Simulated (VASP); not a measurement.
# Cr (Im-3m) in VASP: relaxation of cell and atoms with PBE

Aim: the relaxation of cell and atoms of Cr with PBE.

Program: VASP 6.6.1. These are calculated values, not measurements. Logs are shortened: lines on timing, memory, paths and dates and some standing lists are left out, and cuts for length are marked.

### Step 1. The cell of the first run

Symmetry: Im-3m, No. 229, cubic system. Conventional cell: a = 2.849 Å, b = 2.849 Å, c = 2.849 Å, α = 90.00°, β = 90.00°, γ = 90.00°. Within 3.3 Å of Cr (site symmetry m-3m) lie 14 Cr at 2.47 to 2.85 Å.

### Step 2. Relaxation of cell and atoms, PBE

File INCAR:

```
SYSTEM = Cr
ALGO = Normal
EDIFF = 1E-7
EDIFFG = -0.002
ENCUT = 500
GGA = PE
GGA_COMPAT = .False.
IBRION = 2
ISIF = 3
ISMEAR = 0
LASPH = .True.
LCHARG = .False.
LREAL = .False.
LWAVE = .False.
NELM = 120
NELMIN = 4
NSW = 100
PREC = Accurate
SIGMA = 0.1
```

File KPOINTS:

```
k-points
0
Gamma
  20 20 20
  0 0 0
```

File POSCAR:

```
Cr
1.0
   -1.4244740882      1.4244740882      1.4244740882
    1.4244740882     -1.4244740882      1.4244740882
    1.4244740882      1.4244740882     -1.4244740882
Cr
1
Direct
    0.0000000000      0.0000000000      0.0000000000
```

Potentials or basis: VASP PAW PBE potentials, release 64 (Cr_pv).

The run is started by

```bash
> cat potpaw_PBE.64/Cr_pv/POTCAR > POTCAR
> mpirun -np 1 vasp_std > vasp.out
```

OUTCAR:

```text
SYSTEM = Cr
   EDIFF = 1E-7
   EDIFFG = -0.002
   ENCUT = 500
   GGA = PE
   IBRION = 2
   ISIF = 3
   ISMEAR = 0
   LASPH = .True.
   LREAL = .False.
   NELM = 120
   NELMIN = 4
   NSW = 100
   PREC = Accurate

 ion  position               nearest neighbor table
   1  0.000  0.000  0.000-

  LATTYP: Found a body centered cubic cell.
 ALAT       =     2.8489481764

  Lattice vectors:

 A1 = (  -1.4244740882,   1.4244740882,   1.4244740882)
 A2 = (   1.4244740882,  -1.4244740882,   1.4244740882)
 A3 = (   1.4244740882,   1.4244740882,  -1.4244740882)

Analysis of symmetry for initial positions (statically):
=====================================================================
 Subroutine PRICEL returns:
 Original cell was already a primitive cell.

 Routine SETGRP: Setting up the symmetry group for a
 body centered cubic supercell.

 Subroutine GETGRP returns: Found 48 space group operations
 (whereof 48 operations were pure point group operations)
 out of a pool of 48 trial point group operations.

The static configuration has the point symmetry O_h .

Analysis of symmetry for dynamics (positions and initial velocities):
=====================================================================
 Subroutine PRICEL returns:
 Original cell was already a primitive cell.

 Routine SETGRP: Setting up the symmetry group for a
 body centered cubic supercell.

 Subroutine GETGRP returns: Found 48 space group operations
 (whereof 48 operations were pure point group operations)
 out of a pool of 48 trial point group operations.

The dynamic configuration has the point symmetry O_h .

 Subroutine INISYM returns: Found 48 space group operations
 (whereof 48 operations are pure point group operations),
 and found     1 'primitive' translations

----------------------------------------------------------------------------------------

                                     Primitive cell

  volume of cell :      11.5618

  direct lattice vectors                    reciprocal lattice vectors
    -1.424474088  1.424474088  1.424474088     0.000000000  0.351006736  0.351006736
     1.424474088 -1.424474088  1.424474088     0.351006736  0.000000000  0.351006736
     1.424474088  1.424474088 -1.424474088     0.351006736  0.351006736  0.000000000

  length of vectors
     2.467261495  2.467261495  2.467261495     0.496398486  0.496398486  0.496398486

  position of ions in fractional coordinates (direct lattice)
     0.000000000  0.000000000  0.000000000

  ion indices of the primitive-cell ions
   primitive index   ion index
                 1           1

----------------------------------------------------------------------------------------

 KPOINTS: k-points

Automatic generation of k-mesh.
 Grid dimensions read from file:
 generate k-points for:   20   20   20

 Generating k-lattice:

  Cartesian coordinates                     Fractional coordinates (reciprocal lattice)
     0.000000000  0.017550337  0.017550337     0.050000000  0.000000000  0.000000000
     0.017550337  0.000000000  0.017550337     0.000000000  0.050000000  0.000000000
     0.017550337  0.017550337  0.000000000     0.000000000  0.000000000  0.050000000

  Length of vectors
     0.024819924  0.024819924  0.024819924

  Shift w.r.t. Gamma in fractional coordinates (k-lattice)
     0.000000000  0.000000000  0.000000000

 Subroutine IBZKPT returns following result:
 ===========================================

 Found    256 irreducible k-points:

 Following reciprocal coordinates:
            Coordinates               Weight
  0.000000  0.000000  0.000000      1.000000
  0.050000  0.000000  0.000000     12.000000
  0.100000  0.000000  0.000000     12.000000
  0.150000  0.000000  0.000000     12.000000
  0.200000  0.000000  0.000000     12.000000
  0.250000  0.000000  0.000000     12.000000
[... 16 lines left out ...]
  0.200000  0.100000  0.000000     48.000000
  0.250000  0.100000  0.000000     48.000000
 [... further k-points ...]
   k-points           NKPTS =    256   k-points in BZ     NKDIM =    256   number of bands    NBANDS=     10
   number of dos      NEDOS =    301   number of ions     NIONS =      1
   total plane-waves  NPLWV =   5832
   dimension x,y,z NGX =    18 NGY =   18 NGZ =   18
   dimension x,y,z NGXF=    36 NGYF=   36 NGZF=   36
   ions per type =               1
   NGX,Y,Z   is equivalent  to a cutoff of  12.13, 12.13, 12.13 a.u.
   NGXF,Y,Z  is equivalent  to a cutoff of  24.26, 24.26, 24.26 a.u.
 SYSTEM =  Cr
   PREC   = accura    normal or accurate (medium, high low for compatibility)
   ISTART =      0    job   : 0-new  1-cont  2-samecut
   ICHARG =      2    charge: 1-file 2-atom 10-const
   ISPIN  =      1    spin polarized calculation?
   LNONCOLLINEAR =      F non collinear calculations
   LSORBIT =      F    spin-orbit coupling
   LASPH  =      T    aspherical Exc in radial PAW
   ENCUT  =  500.0 eV  36.75 Ry    6.06 a.u.   4.50  4.50  4.50*2*pi/ulx,y,z
   NELM   =    120;   NELMIN=  4; NELMDL= -5     # of ELM steps
   EDIFF  = 0.1E-06   stopping-criterion for ELM
   LREAL  =      F    real-space projection
   EDIFFG = -.2E-02   stopping-criterion for IOM
   NSW    =    100    number of steps for IOM
   IBRION =      2    ionic relax: 0-MD 1-quasi-New 2-CG
   NFREE  =      1    steps in history (QN), initial steepest desc. (CG)
   ISIF   =      3    stress and relaxation
   ISYM   =      2    0-nonsym 1-usesym 2-fastsym
   POTIM  = 0.5000    time-step for ionic-motion
   TEBEG  =    0.0;   TEEND  =   0.0 temperature during run
   PSTRESS=    0.0 pullay stress
   NELECT =      12.0000    total number of electrons
   NUPDOWN=      -1.0000    fix difference up-down
   EMIN   =  10.00;   EMAX   =-10.00  energy-range for DOS
   EFERMI =   0.00;   METHOD = LEGACY
   ISMEAR =     0;   SIGMA  =   0.10  broadening in eV -4-tet -1-fermi 0-gaus
   EFERMI_NEDOS =   21; number of points for ismear=-14 and -15
   IALGO  =     38    algorithm
   IMIX   =      4    mixing-type and parameters
     AMIX     =   0.40;   BMIX     =  1.00
     AMIX_MAG =   1.60;   BMIX_MAG =  1.00
  volume/ion in A,a.u.               =      11.56        78.02
  Fermi-wavevector in a.u.,A,eV,Ry     =   1.657527  3.132272 37.380603  2.747397
  Thomas-Fermi vector in A             =   2.745265
   LORBIT       =      0    0 simple, 1 ext, 2 COOP (PROOUT), +10 PAW based schemes
   GGA     = PE    functional components
   LHFCALC =     F    Hartree Fock is set to
   AEXX    =    0.0000 exact exchange contribution
   IVDW    =     0    specifies the selected vdW correction
   LEPSILON=     F    determine dielectric tensor
   LRPA    =     F    only Hartree local field effects (RPA)
 conjugate gradient relaxation of ions
 non-spin polarized calculation
 Gauss-broadening in eV      SIGMA  =   0.10
  energy-cutoff  :      500.00
  volume of cell :       11.56
 maximum number of plane-waves:       321
 NGX is ok and might be reduce to    18

--------------------------------------- Ionic step        1  -------------------------------------------

 number of electron      11.9999993 magnetization

 Free energy of the ion-electron system (eV)
  ---------------------------------------------------
  ext. energy  EPLUGINS =         0.00000000
  ---------------------------------------------------
  free energy    TOTEN  =        -9.51849927 eV

  energy without entropy =       -9.51505257  energy(sigma->0) =       -9.51677592

------------------------ aborting loop because EDIFF is reached ----------------------------------------

  FORCE on cell =-STRESS in cart. coord.  units (eV):
  Direction    XX          YY          ZZ          XY          YZ          ZX
  --------------------------------------------------------------------------------------
  -------------------------------------------------------------------------------------
  Total       -0.0701865     -0.0701865     -0.0701865     -0.0000000      0.0000000     -0.0000000
  in kB       -9.7261465     -9.7261465     -9.7261465     -0.0000000      0.0000000     -0.0000000
  external PRESSURE =      -9.7261465 kB  Pullay stress =       0.0000000 kB
[... 55 lines left out ...]
  energy  without entropy=       -9.5148351183  energy(sigma->0) =       -9.51653222

--------------------------------------- Ionic step        3  -------------------------------------------

 number of electron      11.9999996 magnetization

 Free energy of the ion-electron system (eV)
  ---------------------------------------------------
  ext. energy  EPLUGINS =         0.00000000
  ---------------------------------------------------
  free energy    TOTEN  =        -9.51862798 eV

  energy without entropy =       -9.51520051  energy(sigma->0) =       -9.51691425

 E-fermi :  11.0302     XC(G=0): -13.6896

 val. band max:       11.0258926505   @ k =   0.4500   0.1000   0.0000
 cond. band min:      11.0390981332   @ k =  -0.1500   0.2000   0.1000
 fundamental gap:      0.0132054827
 Fermi energy:        11.0301558468

 k-point     1 :       0.0000    0.0000    0.0000
  band No.  band energies     occupation
      1     -31.7107      2.00000
      2     -31.7107      2.00000
      3     -31.7107      2.00000
      4       3.1448      2.00000
      5      10.0974      2.00000
      6      10.0974      2.00000
      7      10.0974      2.00000
      8      12.1583      0.00000
      9      12.1583      0.00000
     10      18.1221      0.00000
[... 287 lines left out ...]
 k-point    24 :       0.2500    0.1000    0.0000
  band No.  band energies     occupation
      1     -32.3340      2.00000
      2     -31.9116      2.00000
      3     -31.7457      2.00000
      4       6.3385      2.00000
      5       9.0452      2.00000
      6       9.5689      2.00000
      7      11.7810      0.00000
      8      12.4380      0.00000
      9      12.7754      0.00000
     10      18.1210      0.00000

 [... further k-points ...]

------------------------ aborting loop because EDIFF is reached ----------------------------------------

  FORCE on cell =-STRESS in cart. coord.  units (eV):
  Direction    XX          YY          ZZ          XY          YZ          ZX
  --------------------------------------------------------------------------------------
  -------------------------------------------------------------------------------------
  Total        0.0004416      0.0004416      0.0004416      0.0000000      0.0000000      0.0000000
  in kB        0.0614263      0.0614263      0.0614263      0.0000000      0.0000000      0.0000000
  external PRESSURE =       0.0614263 kB  Pullay stress =       0.0000000 kB
[... 16 lines left out ...]
  FREE ENERGIE OF THE ION-ELECTRON SYSTEM (eV)
  ---------------------------------------------------
  free  energy   TOTEN  =        -9.5186279829 eV

  energy  without entropy=       -9.5152005123  energy(sigma->0) =       -9.51691425

 reached required accuracy - stopping structural energy minimisation
```

It took 53 s on 1 thread of Intel Xeon (Emerald Rapids), shared host; peak memory 0.15 GiB.

What came out:

```
Free energy                           : -9.5186 eV
Relaxed volume                        : 11.52 Å³/atom
Relaxed cell                          : a = 2.464 Å, b = 2.464 Å, c = 2.464 Å, α = 109.47°, β = 109.47°, γ = 109.47°
Space group after relaxing (to 0.1 Å) : Im-3m (No. 229)
Energy gained by relaxing             : 0.1 meV/atom
Ionic steps                           : 3
Pressure after relaxing               : 0.0 GPa
Band gap on the k mesh                : zero (bands 6 and 7 overlap by 3.37 eV)
```

Step by step:
```csv
step,energy change (eV),largest force (eV/Å),pressure (GPa),volume (Å³)
1,0.0000,0.0000,-0.97,11.56
2,0.0003,0.0000,1.73,11.44
3,-0.0001,0.0000,0.01,11.52
```

Final structure:
```xyz
1
Lattice="-1.4227 1.4227 1.4227 1.4227 -1.4227 1.4227 1.4227 1.4227 -1.4227" Properties=species:S:1:pos:R:3 pbc="T T T"
Cr    0.0000    0.0000    0.0000
```

Caveat: the run has no spin polarisation. Spin polarisation is off, so any magnetic state and its effect on volume and gap are missing.
